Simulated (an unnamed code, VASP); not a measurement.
**Two plane-wave programs on BaO**

```
Ba O
1.0
     0.00000    2.67462    2.67462
     2.67462    0.00000    2.67462
     2.67462    2.67462    0.00000
Ba O
1 1
Direct
  0.00000 0.00000 0.00000
  0.50000 0.50000 0.50000
```

Alike in both runs: task single point; functional PBE; dispersion D3(BJ); k mesh 8 × 8 × 8; no spin polarisation.

|  | VASP | unnamed code |
| --- | --- | --- |
| version | VASP 6.6.1 | unnamed code |
| potentials or method | VASP PAW PBE potentials, release 64 (Ba_sv, O_h), cutoff 1340 eV | plane waves, PAW |
| occupations | gaussian, width 0.01 eV | fixed |
| valence electrons in the cell | 16 | 16 |

The unnamed code gave:

| Item | Value |
| --- | --- |
| pressure (GPa) | 9.1 |

**Question.** What did VASP give for the same quantities?

**Answer.** Pressure (GPa): 11.6.

Spin-orbit coupling is off throughout.
